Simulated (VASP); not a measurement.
# TeWSe in VASP: single point with PBEsol+D4

Aim: the single point of TeWSe with PBEsol+D4.

All numbers are computed with VASP 6.6.1; they aren't measurements. Logs are shortened: lines on timing, memory, paths and dates and some standing lists are left out, and cuts for length are marked.

## Step 1: The cell of the first run

The cell holds a slab with vacuum, 3 atoms: a = 3.410 Å, b = 3.410 Å, c = 25.300 Å, α = 90.00°, β = 90.00°, γ = 120.00°.

## Step 2: Single point, PBEsol+D4

File INCAR:

```
PREC = Accurate
ENCUT = 400
EDIFF = 1E-6
ISMEAR = 0
SIGMA = 0.04
LREAL = F
LASPH = T
NELM = 120
ALGO = Normal
ISIF = 2
LWAVE = F
LCHARG = F
LDIPOL = T
IDIPOL = 3
DIPOL = 0.5 0.5 0.630
GGA = PS
IVDW = 13
NBANDS = 20
GGA_COMPAT = F
NELMDL = -8
```

File KPOINTS:

```
Automatic mesh
0
Gamma
  12 12 1
```

File POSCAR:

```
TeWSe
1.0
    3.4095353307      0.0000000000      0.0000000000
   -1.7047676654      2.9527442115      0.0000000000
    0.0000000000      0.0000000000     25.3000000000
Se W Te
1 1 1
Direct
    0.3333333333      0.6666666667      0.5629678150
    0.0000000000      0.0000000000      0.6264126046
    0.3333333333      0.6666666667      0.6996159561
```

Potentials or basis: VASP PAW PBE potentials, release 64 (Se, W_sv, Te).

Started as:

```console
cat potpaw_PBE.64/Se/POTCAR potpaw_PBE.64/W_sv/POTCAR potpaw_PBE.64/Te/POTCAR > POTCAR
mpirun -np 1 vasp_std > vasp.out
```

OUTCAR:

```text
PREC = Accurate
   ENCUT = 400
   EDIFF = 1E-6
   ISMEAR = 0
   LREAL = F
   LASPH = T
   NELM = 120
   ISIF = 2
   GGA = PS
   IVDW = 13
   NELMDL = -8

 ion  position               nearest neighbor table
   1  0.333  0.667  0.563-   2 2.54   2 2.54   2 2.54
   2  0.000  0.000  0.626-   1 2.54   1 2.54   1 2.54   3 2.70   3 2.70   3 2.70
   3  0.333  0.667  0.700-   2 2.70   2 2.70   2 2.70

  LATTYP: Found a hexagonal cell.
 ALAT       =     3.4095353307
 C/A-ratio  =     7.4203659872

  Lattice vectors:

 A1 = (   3.4095353307,   0.0000000000,   0.0000000000)
 A2 = (  -1.7047676654,   2.9527442115,   0.0000000000)
 A3 = (   0.0000000000,   0.0000000000,  25.3000000000)

Analysis of symmetry for initial positions (statically):
=====================================================================
 Subroutine PRICEL returns:
 Original cell was already a primitive cell.

 Routine SETGRP: Setting up the symmetry group for a
 hexagonal supercell.

 Subroutine GETGRP returns: Found  6 space group operations
 (whereof  6 operations were pure point group operations)
 out of a pool of 24 trial point group operations.

The static configuration has the point symmetry C_3v.

Analysis of symmetry for dynamics (positions and initial velocities):
=====================================================================
 Subroutine PRICEL returns:
 Original cell was already a primitive cell.

 Routine SETGRP: Setting up the symmetry group for a
 hexagonal supercell.

 Subroutine GETGRP returns: Found  6 space group operations
 (whereof  6 operations were pure point group operations)
 out of a pool of 24 trial point group operations.

The dynamic configuration has the point symmetry C_3v.

 Subroutine INISYM returns: Found  6 space group operations
 (whereof  6 operations are pure point group operations),
 and found     1 'primitive' translations

----------------------------------------------------------------------------------------

                                     Primitive cell

  volume of cell :     254.7074

  direct lattice vectors                    reciprocal lattice vectors
     3.409535331  0.000000000  0.000000000     0.293295098  0.169334004  0.000000000
    -1.704767665  2.952744212  0.000000000     0.000000000  0.338668008  0.000000000
     0.000000000  0.000000000 25.300000000     0.000000000  0.000000000  0.039525692

  length of vectors
     3.409535331  3.409535331 25.300000000     0.338668008  0.338668008  0.039525692

  position of ions in fractional coordinates (direct lattice)
     0.333333333  0.666666667  0.562967815
     0.000000000  0.000000000  0.626412605
     0.333333333  0.666666667  0.699615956

  ion indices of the primitive-cell ions
   primitive index   ion index
                 1           1
                 2           2
                 3           3

----------------------------------------------------------------------------------------

 KPOINTS: Automatic mesh

Automatic generation of k-mesh.
 Grid dimensions read from file:
 generate k-points for:   12   12    1

 Generating k-lattice:

  Cartesian coordinates                     Fractional coordinates (reciprocal lattice)
     0.024441258  0.014111167  0.000000000     0.083333333  0.000000000  0.000000000
     0.000000000  0.028222334  0.000000000     0.000000000  0.083333333  0.000000000
     0.000000000  0.000000000  0.039525692     0.000000000  0.000000000  1.000000000

  Length of vectors
     0.028222334  0.028222334  0.039525692

  Shift w.r.t. Gamma in fractional coordinates (k-lattice)
     0.000000000  0.000000000  0.000000000

 Subroutine IBZKPT returns following result:
 ===========================================

 Found     19 irreducible k-points:

 Following reciprocal coordinates:
            Coordinates               Weight
  0.000000  0.000000  0.000000      1.000000
  0.083333  0.000000  0.000000      6.000000
  0.166667 -0.000000  0.000000      6.000000
  0.250000 -0.000000  0.000000      6.000000
  0.333333  0.000000  0.000000      6.000000
  0.416667  0.000000  0.000000      6.000000
[... 11 lines left out ...]
  0.333333  0.250000  0.000000     12.000000
  0.333333  0.333333  0.000000      2.000000
   k-points           NKPTS =     19   k-points in BZ     NKDIM =     19   number of bands    NBANDS=     20
   number of dos      NEDOS =    301   number of ions     NIONS =      3
   total plane-waves  NPLWV =  96768
   dimension x,y,z NGX =    24 NGY =   24 NGZ =  168
   dimension x,y,z NGXF=    48 NGYF=   48 NGZF=  336
   ions per type =               1   1   1
   NGX,Y,Z   is equivalent  to a cutoff of  11.70, 11.70, 11.04 a.u.
   NGXF,Y,Z  is equivalent  to a cutoff of  23.40, 23.40, 22.08 a.u.
 SYSTEM =  unknown system
   PREC   = accura    normal or accurate (medium, high low for compatibility)
   ISTART =      0    job   : 0-new  1-cont  2-samecut
   ICHARG =      2    charge: 1-file 2-atom 10-const
   ISPIN  =      1    spin polarized calculation?
   LNONCOLLINEAR =      F non collinear calculations
   LSORBIT =      F    spin-orbit coupling
   LASPH  =      T    aspherical Exc in radial PAW
   ENCUT  =  400.0 eV  29.40 Ry    5.42 a.u.   5.56  5.56 41.26*2*pi/ulx,y,z
   NELM   =    120;   NELMIN=  2; NELMDL= -8     # of ELM steps
   EDIFF  = 0.1E-05   stopping-criterion for ELM
   LREAL  =      F    real-space projection
   EDIFFG = 0.1E-04   stopping-criterion for IOM
   NSW    =      0    number of steps for IOM
   IBRION =     -1    ionic relax: 0-MD 1-quasi-New 2-CG
   NFREE  =      0    steps in history (QN), initial steepest desc. (CG)
   ISIF   =      2    stress and relaxation
   ISYM   =      2    0-nonsym 1-usesym 2-fastsym
   POTIM  = 0.5000    time-step for ionic-motion
   TEBEG  =    0.0;   TEEND  =   0.0 temperature during run
   PSTRESS=    0.0 pullay stress
   NELECT =      26.0000    total number of electrons
   NUPDOWN=      -1.0000    fix difference up-down
   EMIN   =  10.00;   EMAX   =-10.00  energy-range for DOS
   EFERMI =   0.00;   METHOD = LEGACY
   ISMEAR =     0;   SIGMA  =   0.04  broadening in eV -4-tet -1-fermi 0-gaus
   EFERMI_NEDOS =   21; number of points for ismear=-14 and -15
   IALGO  =     38    algorithm
   IMIX   =      4    mixing-type and parameters
     AMIX     =   0.40;   BMIX     =  1.00
     AMIX_MAG =   1.60;   BMIX_MAG =  1.00
  volume/ion in A,a.u.               =      84.90       572.95
  Fermi-wavevector in a.u.,A,eV,Ry     =   0.765101  1.445831  7.964572  0.585380
  Thomas-Fermi vector in A             =   1.865148
   LORBIT       =      0    0 simple, 1 ext, 2 COOP (PROOUT), +10 PAW based schemes
   GGA     = PS    functional components
   LHFCALC =     F    Hartree Fock is set to
   AEXX    =    0.0000 exact exchange contribution
   IVDW    =    13    specifies the selected vdW correction
   LEPSILON=     F    determine dielectric tensor
   LRPA    =     F    only Hartree local field effects (RPA)
 non-spin polarized calculation
 Gauss-broadening in eV      SIGMA  =   0.04
  energy-cutoff  :      400.00
  volume of cell :      254.71
 maximum number of plane-waves:      4693
 NGX is ok and might be reduce to    24
   NGX = 11   NGY = 11   NGZ = 83

 dipolmoment           0.000000      0.000000      0.000005 electrons x Angstroem

 number of electron      26.0000010 magnetization

 dipolmoment           0.000000      0.000000     -0.036537 electrons x Angstroem

 Free energy of the ion-electron system (eV)
  ---------------------------------------------------
  ext. energy  EPLUGINS =         0.00000000
  ---------------------------------------------------
  free energy    TOTEN  =       -22.04354169 eV

  energy without entropy =      -22.04354169  energy(sigma->0) =      -22.04354169

 E-fermi :  -1.5157     XC(G=0):  -3.2721

 val. band max:       -1.8735381671   @ k =   0.3333   0.3333   0.0000
 cond. band min:      -0.4923489956   @ k =   0.3333   0.3333   0.0000
 fundamental gap:      1.3811891715
 Fermi energy:        -1.5156934433

 k-point     1 :       0.0000    0.0000    0.0000
  band No.  band energies     occupation
      1     -75.7200      2.00000
      2     -39.9600      2.00000
      3     -39.8693      2.00000
      4     -39.8693      2.00000
      5     -15.9825      2.00000
      6     -14.4438      2.00000
[... 12 lines left out ...]
     19       2.9420      0.00000
     20       3.1849      0.00000

 k-point     2 :       0.0833    0.0000    0.0000
  band No.  band energies     occupation
      1     -75.7196      2.00000
      2     -39.9579      2.00000
      3     -39.8801      2.00000
      4     -39.8719      2.00000
      5     -15.8913      2.00000
      6     -14.3711      2.00000
[... 12 lines left out ...]
     19       3.1892      0.00000
     20       3.3087      0.00000

 k-point     3 :       0.1667   -0.0000    0.0000
  band No.  band energies     occupation
      1     -75.7185      2.00000
      2     -39.9521      2.00000
      3     -39.9095      2.00000
      4     -39.8788      2.00000
      5     -15.6347      2.00000
      6     -14.1537      2.00000
[... 12 lines left out ...]
     19       3.6061      0.00000
     20       3.6701      0.00000

 k-point     4 :       0.2500   -0.0000    0.0000
  band No.  band energies     occupation
      1     -75.7169      2.00000
      2     -39.9495      2.00000
      3     -39.9441      2.00000
      4     -39.8883      2.00000
      5     -15.2658      2.00000
      6     -13.7970      2.00000
[... 314 lines left out ...]
 k-point    18 :       0.3333    0.2500    0.0000
  band No.  band energies     occupation
      1     -75.7133      2.00000
      2     -40.0010      2.00000
      3     -39.9527      2.00000
      4     -39.9255      2.00000
      5     -14.3261      2.00000
      6     -12.3860      2.00000
[... 12 lines left out ...]
     19       4.5584      0.00000
     20       5.9239      0.00000

 k-point    19 :       0.3333    0.3333    0.0000
  band No.  band energies     occupation
      1     -75.7131      2.00000
      2     -39.9892      2.00000
      3     -39.9711      2.00000
      4     -39.9245      2.00000
      5     -14.2718      2.00000
      6     -12.2693      2.00000
[... 12 lines left out ...]
     19       3.9585      0.00000
     20       6.3417      0.00000

------------------------ aborting loop because EDIFF is reached ----------------------------------------

 vacuum level on the upper side and lower side of the slab       (xc-potential included)        -0.329         0.313

  DFT-D4 for vdW energy calculation

  Edisp (eV):   -0.62206

  FORCE on cell =-STRESS in cart. coord.  units (eV):
  Direction    XX          YY          ZZ          XY          YZ          ZX
  --------------------------------------------------------------------------------------
  -------------------------------------------------------------------------------------
  Total      -1.13994    -1.13994     0.17107     0.00000     0.00000     0.00000
  in kB      -7.17052    -7.17052     1.07610     0.00000     0.00000     0.00000
  external pressure =       -4.42 kB  Pullay stress =        0.00 kB

 VOLUME and BASIS-vectors are now :
 -----------------------------------------------------------------------------
  energy-cutoff  :      400.00
  volume of cell :      254.71
      direct lattice vectors                 reciprocal lattice vectors
     3.409535331  0.000000000  0.000000000     0.293295098  0.169334004  0.000000000
    -1.704767665  2.952744212  0.000000000     0.000000000  0.338668008  0.000000000
     0.000000000  0.000000000 25.300000000     0.000000000  0.000000000  0.039525692

 POSITION                                       TOTAL-FORCE (eV/Angst)
 -----------------------------------------------------------------------------------
     -0.00000      1.96850     14.24309        -0.000000      0.000000     -0.057919
      0.00000      0.00000     15.84824         0.000000     -0.000000      0.007342
     -0.00000      1.96850     17.70028        -0.000000      0.000000      0.050577
 -----------------------------------------------------------------------------------
    total drift:                                0.000000     -0.000000      0.000209

  FREE ENERGIE OF THE ION-ELECTRON SYSTEM (eV)
  ---------------------------------------------------
  free  energy   TOTEN  =       -22.6655981134 eV

  energy  without entropy=      -22.6655981134  energy(sigma->0) =      -22.66559811

 vacuum level on the upper side and lower side of the slab         2.824         3.481
```

Run time: 3.2 min. Hardware: 1 thread of Intel Xeon 8259CL, shared host; peak memory 0.34 GiB.

What came out:

```yaml
Free_energy: -22.6656 eV
Largest_force: 0.058 eV/Å
Band_gap_on_the_k_mesh: 1.38 eV
Dispersion_energy_per_atom: -0.207 eV
```

Forces on the atoms (eV/Å):
```
Se   0.000  0.000 -0.058
W    0.000  0.000  0.007
Te   0.000  0.000  0.051
```

Caveat: the PAW data sets were made with another functional, which shifts forces and pressure a little; spin-orbit coupling is left out, which moves the levels of the heavy elements.
